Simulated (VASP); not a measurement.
# AlRu (Cm) in VASP: single point with PBE

Aim: the single point of AlRu with PBE.

Program: VASP 6.6.1. These are calculated values, not measurements. Logs are shortened: lines on timing, memory, paths and dates and some standing lists are left out, and cuts for length are marked.

### 1 The cell of the first run

It takes space group Cm (No. 8, monoclinic). Conventional cell: a = 4.248 Å, b = 4.248 Å, c = 3.004 Å, α = 90.00°, β = 90.00°, γ = 90.00°. Within 3.1 Å of Al (site symmetry m) lie 8 Ru at 2.17 to 3.05 Å and 6 Al at 3.00 Å. Ru (site symmetry m) has 8 Al at 2.17 to 3.05 Å and 6 Ru at 3.00 Å within 3.1 Å.

### 2 Single point, PBE (atom 1 (Al) moved by (-0.225, -0.450) A along [1 1 0] and z)

The input, INCAR:

```
  PREC = Accurate
  ENCUT = 520
  EDIFF = 1E-7
  ISMEAR = 0
  SIGMA = 0.15
  LREAL = False
  LASPH = True
  NELM = 80
  ALGO = Fast
  ISIF = 2
  LWAVE = False
  LCHARG = False
  GGA = PE
  NBANDS = 16
```

The input, KPOINTS:

```
Automatic mesh
0
Gamma
  20 20 20
```

The input, POSCAR:

```
AlRu
1.0
    3.0040847246      0.0000000000      0.0000000000
    0.0000000000      3.0040847246      0.0000000000
    0.0000000000      0.0000000000      3.0040847246
Al Ru
1 1
Direct
   -0.0529608984     -0.0529608984     -0.1497960415
    0.5000000000      0.5000000000      0.5000000000
```

Potentials or basis: VASP PAW PBE potentials, release 64 (Al, Ru_pv).

Run with:

```bash
$ cat potpaw_PBE.64/Al/POTCAR potpaw_PBE.64/Ru_pv/POTCAR > POTCAR
$ mpirun -np 1 vasp_std > vasp.out
```

OUTCAR:

```text
PREC = Accurate
   ENCUT = 520
   EDIFF = 1E-7
   ISMEAR = 0
   LREAL = False
   LASPH = True
   NELM = 80
   ISIF = 2
   GGA = PE

 ion  position               nearest neighbor table
   1  0.947  0.947  0.850-   2 2.17   2 2.38   2 2.38   2 2.57   2 2.72   2 2.89   2 2.89   2 3.05

   2  0.500  0.500  0.500-   1 2.17   1 2.38   1 2.38   1 2.57   1 2.72   1 2.89   1 2.89   1 3.05

  LATTYP: Found a simple cubic cell.
 ALAT       =     3.0040847246

  Lattice vectors:

 A1 = (   3.0040847246,   0.0000000000,   0.0000000000)
 A2 = (   0.0000000000,   3.0040847246,   0.0000000000)
 A3 = (   0.0000000000,   0.0000000000,   3.0040847246)

Analysis of symmetry for initial positions (statically):
=====================================================================
 Subroutine PRICEL returns:
 Original cell was already a primitive cell.

 Routine SETGRP: Setting up the symmetry group for a
 simple cubic supercell.

 Subroutine GETGRP returns: Found  2 space group operations
 (whereof  2 operations were pure point group operations)
 out of a pool of 48 trial point group operations.

The static configuration has the point symmetry C_1h.

Analysis of symmetry for dynamics (positions and initial velocities):
=====================================================================
 Subroutine PRICEL returns:
 Original cell was already a primitive cell.

 Routine SETGRP: Setting up the symmetry group for a
 simple cubic supercell.

 Subroutine GETGRP returns: Found  2 space group operations
 (whereof  2 operations were pure point group operations)
 out of a pool of 48 trial point group operations.

The dynamic configuration has the point symmetry C_1h.

 Subroutine INISYM returns: Found  2 space group operations
 (whereof  2 operations are pure point group operations),
 and found     1 'primitive' translations

----------------------------------------------------------------------------------------

                                     Primitive cell

  volume of cell :      27.1104

  direct lattice vectors                    reciprocal lattice vectors
     3.004084725  0.000000000  0.000000000     0.332880092  0.000000000  0.000000000
     0.000000000  3.004084725  0.000000000     0.000000000  0.332880092  0.000000000
     0.000000000  0.000000000  3.004084725     0.000000000  0.000000000  0.332880092

  length of vectors
     3.004084725  3.004084725  3.004084725     0.332880092  0.332880092  0.332880092

  position of ions in fractional coordinates (direct lattice)
     0.947039102  0.947039102  0.850203959
     0.500000000  0.500000000  0.500000000

  ion indices of the primitive-cell ions
   primitive index   ion index
                 1           1
                 2           2

----------------------------------------------------------------------------------------

 KPOINTS: Automatic mesh

Automatic generation of k-mesh.
 Grid dimensions read from file:
 generate k-points for:   20   20   20

 Generating k-lattice:

  Cartesian coordinates                     Fractional coordinates (reciprocal lattice)
     0.016644005  0.000000000  0.000000000     0.050000000  0.000000000  0.000000000
     0.000000000  0.016644005  0.000000000     0.000000000  0.050000000  0.000000000
     0.000000000  0.000000000  0.016644005     0.000000000  0.000000000  0.050000000

  Length of vectors
     0.016644005  0.016644005  0.016644005

  Shift w.r.t. Gamma in fractional coordinates (k-lattice)
     0.000000000  0.000000000  0.000000000

 Subroutine IBZKPT returns following result:
 ===========================================

 Found   2112 irreducible k-points:

 Following reciprocal coordinates:
            Coordinates               Weight
  0.000000  0.000000  0.000000      1.000000
  0.050000  0.000000  0.000000      4.000000
  0.000000  0.000000  0.050000      2.000000
  0.100000  0.000000  0.000000      4.000000
  0.000000  0.000000  0.100000      2.000000
  0.150000  0.000000  0.000000      4.000000
[... 16 lines left out ...]
  0.000000  0.050000  0.050000      4.000000
 -0.050000  0.050000  0.000000      2.000000
 [... further k-points ...]
   k-points           NKPTS =   2112   k-points in BZ     NKDIM =   2112   number of bands    NBANDS=     16
   number of dos      NEDOS =    301   number of ions     NIONS =      2
   total plane-waves  NPLWV =  13824
   dimension x,y,z NGX =    24 NGY =   24 NGZ =   24
   dimension x,y,z NGXF=    48 NGYF=   48 NGZF=   48
   ions per type =               1   1
   NGX,Y,Z   is equivalent  to a cutoff of  13.28, 13.28, 13.28 a.u.
   NGXF,Y,Z  is equivalent  to a cutoff of  26.56, 26.56, 26.56 a.u.
 SYSTEM =  unknown system
   PREC   = accura    normal or accurate (medium, high low for compatibility)
   ISTART =      0    job   : 0-new  1-cont  2-samecut
   ICHARG =      2    charge: 1-file 2-atom 10-const
   ISPIN  =      1    spin polarized calculation?
   LNONCOLLINEAR =      F non collinear calculations
   LSORBIT =      F    spin-orbit coupling
   LASPH  =      T    aspherical Exc in radial PAW
   ENCUT  =  520.0 eV  38.22 Ry    6.18 a.u.   5.59  5.59  5.59*2*pi/ulx,y,z
   NELM   =     80;   NELMIN=  2; NELMDL= -5     # of ELM steps
   EDIFF  = 0.1E-06   stopping-criterion for ELM
   LREAL  =      F    real-space projection
   EDIFFG = 0.1E-05   stopping-criterion for IOM
   NSW    =      0    number of steps for IOM
   IBRION =     -1    ionic relax: 0-MD 1-quasi-New 2-CG
   NFREE  =      0    steps in history (QN), initial steepest desc. (CG)
   ISIF   =      2    stress and relaxation
   ISYM   =      2    0-nonsym 1-usesym 2-fastsym
   POTIM  = 0.5000    time-step for ionic-motion
   TEBEG  =    0.0;   TEEND  =   0.0 temperature during run
   PSTRESS=    0.0 pullay stress
   NELECT =      17.0000    total number of electrons
   NUPDOWN=      -1.0000    fix difference up-down
   EMIN   =  10.00;   EMAX   =-10.00  energy-range for DOS
   EFERMI =   0.00;   METHOD = LEGACY
   ISMEAR =     0;   SIGMA  =   0.15  broadening in eV -4-tet -1-fermi 0-gaus
   EFERMI_NEDOS =   21; number of points for ismear=-14 and -15
   IALGO  =     68    algorithm
   IMIX   =      4    mixing-type and parameters
     AMIX     =   0.40;   BMIX     =  1.00
     AMIX_MAG =   1.60;   BMIX_MAG =  1.00
  volume/ion in A,a.u.               =      13.56        91.48
  Fermi-wavevector in a.u.,A,eV,Ry     =   1.401239  2.647958 26.714651  1.963471
  Thomas-Fermi vector in A             =   2.524120
   LORBIT       =      0    0 simple, 1 ext, 2 COOP (PROOUT), +10 PAW based schemes
   GGA     = PE    functional components
   LHFCALC =     F    Hartree Fock is set to
   AEXX    =    0.0000 exact exchange contribution
   IVDW    =     0    specifies the selected vdW correction
   LEPSILON=     F    determine dielectric tensor
   LRPA    =     F    only Hartree local field effects (RPA)
 non-spin polarized calculation
 RMM-DIIS sequential band-by-band and
 Gauss-broadening in eV      SIGMA  =   0.15
  energy-cutoff  :      520.00
  volume of cell :       27.11
 maximum number of plane-waves:       743
   NGX = 11   NGY = 11   NGZ = 11

 number of electron      16.9999996 magnetization

 Free energy of the ion-electron system (eV)
  ---------------------------------------------------
  ext. energy  EPLUGINS =         0.00000000
  ---------------------------------------------------
  free energy    TOTEN  =       -13.21456848 eV

  energy without entropy =      -13.19603371  energy(sigma->0) =      -13.20530110

 E-fermi :  10.4094     XC(G=0): -12.4280

 val. band max:       10.4093452806   @ k =   0.5000   0.3500   0.1000
 cond. band min:      10.4094672144   @ k =   0.1500  -0.3500   0.4000
 fundamental gap:      0.0001219338
 Fermi energy:        10.4094320835

 k-point     1 :       0.0000    0.0000    0.0000
  band No.  band energies     occupation
      1     -31.3021      2.00000
      2     -31.2558      2.00000
      3     -31.2132      2.00000
      4       1.0127      2.00000
      5       6.6769      2.00000
      6       6.8498      2.00000
[... 8 lines left out ...]
     15      22.8098      0.00000
     16      24.2828      0.00000

 k-point     2 :       0.0500    0.0000    0.0000
  band No.  band energies     occupation
      1     -31.3042      2.00000
      2     -31.2581      2.00000
      3     -31.2133      2.00000
      4       1.0611      2.00000
      5       6.6954      2.00000
      6       6.8674      2.00000
[... 8 lines left out ...]
     15      22.8101      0.00000
     16      24.4496      0.00000

 k-point     3 :       0.0000    0.0000    0.0500
  band No.  band energies     occupation
      1     -31.3028      2.00000
      2     -31.2554      2.00000
      3     -31.2171      2.00000
      4       1.0587      2.00000
      5       6.6917      2.00000
      6       6.8677      2.00000
[... 8 lines left out ...]
     15      22.8100      0.00000
     16      24.3811      0.00000

 k-point     4 :       0.1000    0.0000    0.0000
  band No.  band energies     occupation
      1     -31.3117      2.00000
      2     -31.2632      2.00000
      3     -31.2130      2.00000
      4       1.2051      2.00000
      5       6.7456      2.00000
      6       6.9186      2.00000
[... 8 lines left out ...]
     15      22.8112      0.00000
     16      24.9823      0.00000

 k-point     5 :       0.0000    0.0000    0.1000
  band No.  band energies     occupation
      1     -31.3053      2.00000
      2     -31.2542      2.00000
      3     -31.2276      2.00000
      4       1.1958      2.00000
      5       6.7350      2.00000
      6       6.9153      2.00000
[... 8 lines left out ...]
     15      22.8111      0.00000
     16      24.7220      0.00000

 k-point     6 :       0.1500    0.0000    0.0000
  band No.  band energies     occupation
      1     -31.3278      2.00000
      2     -31.2675      2.00000
      3     -31.2119      2.00000
      4       1.4413      2.00000
      5       6.8128      2.00000
      6       6.9963      2.00000
[... 8 lines left out ...]
     15      22.8127      0.00000
     16      25.8476      0.00000

 k-point     7 :       0.0000    0.0000    0.1500
  band No.  band energies     occupation
      1     -31.3117      2.00000
      2     -31.2523      2.00000
      3     -31.2415      2.00000
      4       1.4205      2.00000
      5       6.8038      2.00000
      6       6.9738      2.00000
[... 8 lines left out ...]
     15      22.8659      0.00000
     16      25.3893      0.00000

 k-point     8 :       0.2000    0.0000    0.0000
  band No.  band energies     occupation
      1     -31.3523      2.00000
      2     -31.2690      2.00000
      3     -31.2101      2.00000
      4       1.7639      2.00000
      5       6.8718      2.00000
      6       7.0872      2.00000
[... 8 lines left out ...]
     15      22.8144      0.00000
     16      26.8300      0.00000

 k-point     9 :       0.0000    0.0000    0.2000
  band No.  band energies     occupation
      1     -31.3253      2.00000
      2     -31.2533      2.00000
      3     -31.2499      2.00000
      4       1.7273      2.00000
      5       6.8930      2.00000
      6       7.0104      2.00000
[... 8 lines left out ...]
     15      23.1907      0.00000
     16      26.2947      0.00000
[... 172 lines left out ...]
 k-point    19 :       0.0000    0.0000    0.4500
  band No.  band energies     occupation
      1     -31.4306      2.00000
      2     -31.2616      2.00000
      3     -31.2392      2.00000
      4       4.0562      2.00000
      5       5.7548      2.00000
      6       7.3372      2.00000
[... 8 lines left out ...]
     15      23.8439      0.00000
     16      24.7703      0.00000

 k-point    20 :       0.5000    0.0000    0.0000
  band No.  band energies     occupation
      1     -31.4815      2.00000
      2     -31.2625      2.00000
      3     -31.1994      2.00000
      4       4.7505      2.00000
      5       5.2025      2.00000
      6       7.5309      2.00000
[... 8 lines left out ...]
     15      22.8119      0.00000
     16      23.3649      0.00000

 k-point    21 :       0.0000    0.0000    0.5000
  band No.  band energies     occupation
      1     -31.4351      2.00000
      2     -31.2614      2.00000
      3     -31.2388      2.00000
      4       4.3081      2.00000
      5       5.5212      2.00000
      6       7.3561      2.00000
[... 8 lines left out ...]
     15      23.6085      0.00000
     16      24.7005      0.00000

 k-point    22 :       0.0500    0.0500    0.0000
  band No.  band energies     occupation
      1     -31.3061      2.00000
      2     -31.2603      2.00000
      3     -31.2134      2.00000
      4       1.1094      2.00000
      5       6.7145      2.00000
      6       6.8850      2.00000
[... 8 lines left out ...]
     15      22.8103      0.00000
     16      24.5776      0.00000

 k-point    23 :       0.0000    0.0500    0.0500
  band No.  band energies     occupation
      1     -31.3049      2.00000
      2     -31.2577      2.00000
      3     -31.2171      2.00000
      4       1.1072      2.00000
      5       6.7107      2.00000
      6       6.8857      2.00000
[... 8 lines left out ...]
     15      22.8102      0.00000
     16      24.5273      0.00000

 k-point    24 :      -0.0500    0.0500    0.0000
  band No.  band energies     occupation
      1     -31.3057      2.00000
      2     -31.2608      2.00000
      3     -31.2133      2.00000
      4       1.1092      2.00000
      5       6.7149      2.00000
      6       6.8844      2.00000
[... 8 lines left out ...]
     15      22.8103      0.00000
     16      24.6045      0.00000

 [... further k-points ...]

------------------------ aborting loop because EDIFF is reached ----------------------------------------

  FORCE on cell =-STRESS in cart. coord.  units (eV):
  Direction    XX          YY          ZZ          XY          YZ          ZX
  --------------------------------------------------------------------------------------
  -------------------------------------------------------------------------------------
  Total        4.0681521      4.0681521      1.4636866      1.1211346      1.8897967      1.8897963
  in kB      240.4203567    240.4203567     86.5012043     66.2570080    111.6835315    111.6835075
  external PRESSURE =     189.1139726 kB  Pullay stress =       0.0000000 kB

 VOLUME and BASIS-vectors are now :
 -----------------------------------------------------------------------------
  energy-cutoff  :      520.00
  volume of cell :       27.11
      direct lattice vectors                 reciprocal lattice vectors
     3.004084725  0.000000000  0.000000000     0.332880092  0.000000000  0.000000000
     0.000000000  3.004084725  0.000000000     0.000000000  0.332880092  0.000000000
     0.000000000  0.000000000  3.004084725     0.000000000  0.000000000  0.332880092

 POSITION                                       TOTAL-FORCE (eV/Angst)
 -----------------------------------------------------------------------------------
      2.84499      2.84499      2.55408         2.101301      2.101301      3.710482
      1.50204      1.50204      1.50204        -2.101301     -2.101301     -3.710482
 -----------------------------------------------------------------------------------
    total drift:                               -0.000065     -0.000065     -0.000173

  FREE ENERGIE OF THE ION-ELECTRON SYSTEM (eV)
  ---------------------------------------------------
  free  energy   TOTEN  =       -13.2145684840 eV

  energy  without entropy=      -13.1960337108  energy(sigma->0) =      -13.20530110
```

Run time: 11 min. Hardware: 1 thread of Intel Xeon Platinum 8259CL at 2.50GHz (Skylake/Cascade Lake), shared host; peak memory 0.9 GiB.

What came out:

* Free energy: -13.2146 eV
* Pressure: 18.9 GPa
* Largest force: 4.754 eV/Å
* Band gap on the k mesh: zero (an odd number of electrons rules out a gap without spin polarisation)

Forces on the atoms (eV/Å):
```
Al   2.101  2.101  3.710
Ru  -2.101 -2.101 -3.710
```

Stress tensor (GPa, compression positive):
```
24.04  6.63 11.17
 6.63 24.04 11.17
11.17 11.17  8.65
```

Caveat: the cell differs from its parent crystal (atom 1 (Al) moved by (-0.225, -0.450) A along [1 1 0] and z); the stress differs along the axes, from 9 to 24 GPa; forces of over 1 eV/Å act on the atoms, so gaps and moduli don't describe the material at rest.
